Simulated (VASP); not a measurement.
B3Cl2: single point with PBE

Crystal: B3Cl2.

```
CELL_PARAMETERS angstrom
1.58502 -2.86954 0.00000
1.58502 2.86954 0.00000
0.00000 0.00000 9.64459
ATOMIC_POSITIONS crystal
B 0.50000 0.00000 0.00000
B 0.00000 0.50000 0.00000
B 0.50000 0.50000 0.50000
Cl 0.50000 0.50000 0.67239
Cl 0.50000 0.50000 0.32761
```

The cell was generated, and may not be a known phase.

```
Program             : VASP 6.6.1
Task                : single point
Functional          : PBE
Potentials or basis : VASP PAW PBE potentials, release 64 (B, Cl)
Cutoff              : 500 eV
k mesh              : 6 × 6 × 2
Occupations         : gaussian, width 0.1 eV
Spin                : no spin polarisation
```

The pressure is -0.2 GPa. The largest force is 0.059 eV/Å and the band gap on the k mesh is zero (an odd number of electrons rules out a gap without spin polarisation).

Forces in eV/Å, atoms in the order of the input:
```
B    0.000  0.000  0.000
B    0.000  0.000  0.000
B    0.000  0.000  0.000
Cl   0.000  0.000 -0.059
Cl   0.000  0.000  0.059
```

Stress tensor (GPa, compression positive):
```
-0.16  0.00  0.00
 0.00 -0.10  0.00
 0.00  0.00 -0.39
```

Levels at points of the mesh, in eV from the Fermi level:
| k point | band 7 | band 8 | band 9 | band 10 | band 11 | band 12 | band 13 | band 14 | band 15 | band 16 |
| --- | --- | --- | --- | --- | --- | --- | --- | --- | --- | --- |
| (0.00, 0.00, 0.00) | -4.20 | -3.52 | -3.29 | -2.50 | -1.91 | 1.18 | 2.43 | 3.16 | 3.37 | 5.40 |
| (0.50, 0.00, 0.00) | -6.36 | -6.33 | -5.20 | -4.21 | -0.58 | 1.95 | 2.08 | 2.22 | 2.44 | 2.66 |
| (0.50, 0.50, 0.00) | -6.61 | -4.85 | -3.89 | -3.47 | -3.08 | -0.58 | -0.54 | 2.65 | 3.33 | 5.77 |
| (0.00, 0.00, 0.50) | -4.20 | -3.52 | -3.29 | -2.50 | -2.17 | 1.62 | 2.45 | 3.14 | 3.38 | 5.48 |
| (0.50, 0.00, 0.50) | -6.27 | -6.22 | -5.20 | -4.21 | -0.72 | 1.77 | 2.14 | 2.43 | 2.53 | 2.54 |
| (0.50, 0.50, 0.50) | -6.48 | -4.85 | -3.89 | -3.44 | -3.08 | -1.21 | 0.18 | 2.66 | 3.05 | 5.71 |

Wall time 26 s on 1 thread of Intel Xeon 8481C, on a shared host, peak memory 0.2 GiB.

Caveat: the k points lie up to 0.38 Å⁻¹ apart, too coarse for converged energies and pressures of a metal; this functional lacks dispersion, which binds layers or chains, so the pressure and a relaxed spacing across them are unreliable; an odd number of electrons without spin polarisation forces a metal; a magnetic or distorted state may lie lower.
